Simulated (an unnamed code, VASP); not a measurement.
# SnO2 in VASP and in the unnamed code

File POSCAR:

```
SnO2
1.0
    4.7074081783      0.0000000000      0.0000000000
    0.0000000000      5.7376232209      0.0000000000
    0.0000000000      0.0000000000      5.2904878260
Sn O
4 8
Direct
    0.5000000000      0.6633865144      0.7500000000
    0.0000000000      0.8366134856      0.2500000000
    0.5000000000      0.3366134856      0.2500000000
    0.0000000000      0.1633865144      0.7500000000
    0.7297161729      0.6086400679      0.0787966289
    0.2297161729      0.8913599321      0.9212033711
    0.7702838271      0.8913599321      0.5787966289
    0.2702838271      0.6086400679      0.4212033711
    0.7297161729      0.3913599321      0.5787966289
    0.2297161729      0.1086400679      0.4212033711
    0.7702838271      0.1086400679      0.0787966289
    0.2702838271      0.3913599321      0.9212033711
```

File INCAR.step1:

```
SYSTEM = SnO2
ALGO = Normal
EDIFF = 1E-4
ENCUT = 520
GGA = PE
ISMEAR = 0
LASPH = .True.
LCHARG = .False.
LREAL = .False.
LWAVE = .True.
NBANDS = 64
NELM = 60
PREC = Accurate
SIGMA = 0.02
```

The input INCAR.step2:

```
SYSTEM = SnO2
ALGO = Normal
EDIFF = 1E-7
ENCUT = 520
ISIF = 2
ISMEAR = 0
ISTART = 1
LASPH = .True.
LCHARG = .True.
LELF = .True.
LMIXTAU = .True.
LREAL = .False.
LVHAR = .True.
LWAVE = .False.
METAGGA = R2SCAN
NBANDS = 64
NELM = 60
PREC = Accurate
SIGMA = 0.02
```

File KPOINTS:

```
k-points
0
Gamma
  6 6 6
  0 0 0
```

Input for the unnamed code:

```yaml
crystal:
  lattice:
    - [4.7074081783, 0.0, 0.0]
    - [0.0, 5.7376232209, 0.0]
    - [0.0, 0.0, 5.290487826]
  atoms:
    - { symbol: Sn, position: [0.5, 0.6633865144, 0.75] }
    - { symbol: Sn, position: [0.0, 0.8366134856, 0.25] }
    - { symbol: Sn, position: [0.5, 0.3366134856, 0.25] }
    - { symbol: Sn, position: [0.0, 0.1633865144, 0.75] }
    - { symbol: O, position: [0.7297161729, 0.6086400679, 0.0787966289] }
    - { symbol: O, position: [0.2297161729, 0.8913599321, 0.9212033711] }
    - { symbol: O, position: [0.7702838271, 0.8913599321, 0.5787966289] }
    - { symbol: O, position: [0.2702838271, 0.6086400679, 0.4212033711] }
    - { symbol: O, position: [0.7297161729, 0.3913599321, 0.5787966289] }
    - { symbol: O, position: [0.2297161729, 0.1086400679, 0.4212033711] }
    - { symbol: O, position: [0.7702838271, 0.1086400679, 0.0787966289] }
    - { symbol: O, position: [0.2702838271, 0.3913599321, 0.9212033711] }
basis:
  ecutwfc: 500
kpoints:
  mp_grid: { grid: [6, 6, 6] }
  band_path: { path: [VBM, CBM], npoints: 2 }
hamiltonian:
  xc: r2scan
scf:
  occupations: { method: gaussian, width: 0.02 }
output:
  forces: true
  stress: true
  eigenvalues: true
checkpoint:
  read: start.run
  write: ck
  compress: false
  write_wavefunctions: false
  write_every: 100000
```

Alike in both runs: task single point; functional r2SCAN; k mesh 6 × 6 × 6; occupations gaussian, width 0.02 eV; no spin polarisation.

```csv
,VASP,unnamed code
version,VASP 6.6.1,unnamed code
potentials or method,"VASP PAW PBE potentials, release 64 (Sn_d, O)","scalar-relativistic, plane waves, PAW"
plane-wave cutoff (eV),520,500
valence electrons in the cell,104,104
```

The unnamed code gave:

```
gap on the k mesh at the Fermi level (eV)                     : 2.00
least direct gap on the mesh (eV)                             : 2.04
pressure (GPa)                                                : -0.8
traceless stress, the component that is largest in VASP (GPa) : -1.60
rms of the force components (eV/Å)                            : 0.000
```

Q: Which values does VASP return?

A: gap on the k mesh at the Fermi level (eV): 2.03; least direct gap on the mesh (eV): 2.06; pressure (GPa): 0.3; traceless stress, the component that is largest in VASP (GPa): -1.45; rms of the force components (eV/Å): 0.012.

VASP's potentials were made for PBE, not for r2SCAN. Atom by atom the forces differ by 0.012 eV/Å (rms over components).

How long it took:

- unnamed code: 169 s of wall time on 2 threads of an Intel Xeon at 2.5 GHz (Skylake/Cascade Lake), started by `dft run input.yaml --threads 2 --pin off --max-ram 5120MiB --backend cpu --events-out ev --progress --plain --runs-dir out`.

Each run was timed once on a host shared with other jobs, which can slow it. A time includes anything else that the run computed. The unnamed code was a development build. These times show the scale of the cost.
